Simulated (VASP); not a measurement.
Crystal: CdIn2O4.

```
Cd In O
1.0
     0.00000    4.65748    4.65748
     4.65748    0.00000    4.65748
     4.65748    4.65748    0.00000
Cd In O
2 4 8
Direct
  0.00000 0.00000 0.00000
  0.25000 0.25000 0.25000
  0.62500 0.62500 0.62500
  0.12500 0.62500 0.62500
  0.62500 0.62500 0.12500
  0.62500 0.12500 0.62500
  0.86198 0.86198 0.86198
  0.83593 0.38802 0.38802
  0.86198 0.86198 0.41407
  0.38802 0.83593 0.38802
  0.41407 0.86198 0.86198
  0.38802 0.38802 0.38802
  0.86198 0.41407 0.86198
  0.38802 0.38802 0.83593
```

| Property | Result |
| --- | --- |
| Program | VASP 6.6.1 |
| Task | relaxation of cell and atoms |
| Functional | r2SCAN |
| Potentials or basis | VASP PAW PBE potentials, release 64 (Cd, In_d, O) |
| Cutoff | 660 eV |
| k mesh | 4 × 4 × 4 |
| Occupations | fermi-dirac, width 0.02 eV |
| Spin | no spin polarisation |

At the start: pressure -4.5 GPa; volume 14.43 Å³/atom.

Question: Where does the relaxation end?

Answer: Over 7 steps the energy falls by 6.4 meV/atom and the volume is 14.00 Å³/atom (-3.0 %); space group Fd-3m (No. 227, to 0.1 Å) before and after.

Step by step:
| step | energy change (eV) | largest force (eV/Å) | pressure (GPa) | volume (Å³) |
| --- | --- | --- | --- | --- |
| 1 | 0.0000 | 0.2017 | -4.45 | 202.06 |
| 2 | -0.0008 | 0.2795 | 4.90 | 190.56 |
| 3 | -0.0888 | 0.0268 | -0.05 | 196.16 |
| 4 | -0.0888 | 0.0317 | 0.04 | 196.04 |
| 5 | -0.0890 | 0.0001 | -0.07 | 196.13 |
| 6 | -0.0890 | 0.0034 | -0.06 | 196.12 |
| 7 | -0.0890 | 0.0009 | 0.02 | 196.00 |

Final structure:
```yaml
crystal:
  lattice:
    - [0.00000, 4.61047, 4.61047]
    - [4.61047, 0.00000, 4.61047]
    - [4.61047, 4.61047, 0.00000]
  atoms:
    - { symbol: Cd, position: [0.00000, 0.00000, 0.00000] }
    - { symbol: Cd, position: [0.25000, 0.25000, 0.25000] }
    - { symbol: In, position: [0.62500, 0.62500, 0.62500] }
    - { symbol: In, position: [0.12500, 0.62500, 0.62500] }
    - { symbol: In, position: [0.62500, 0.62500, 0.12500] }
    - { symbol: In, position: [0.62500, 0.12500, 0.62500] }
    - { symbol: O, position: [0.86177, 0.86177, 0.86177] }
    - { symbol: O, position: [0.83530, 0.38823, 0.38823] }
    - { symbol: O, position: [0.86177, 0.86177, 0.41470] }
    - { symbol: O, position: [0.38823, 0.83530, 0.38823] }
    - { symbol: O, position: [0.41470, 0.86177, 0.86177] }
    - { symbol: O, position: [0.38823, 0.38823, 0.38823] }
    - { symbol: O, position: [0.86177, 0.41470, 0.86177] }
    - { symbol: O, position: [0.38823, 0.38823, 0.83530] }
```

Caveat: the PAW data sets were made with another functional, which shifts forces and pressure a little.

A run of the r2SCAN cell relaxation behind this (14 atoms in its input) took 18 min (wall time) on 4 MPI ranks of Intel Xeon Platinum 8488C (Sapphire Rapids). Command: `mpirun -np 4 vasp_std > vasp.out`. The host was shared, so the time is rough.
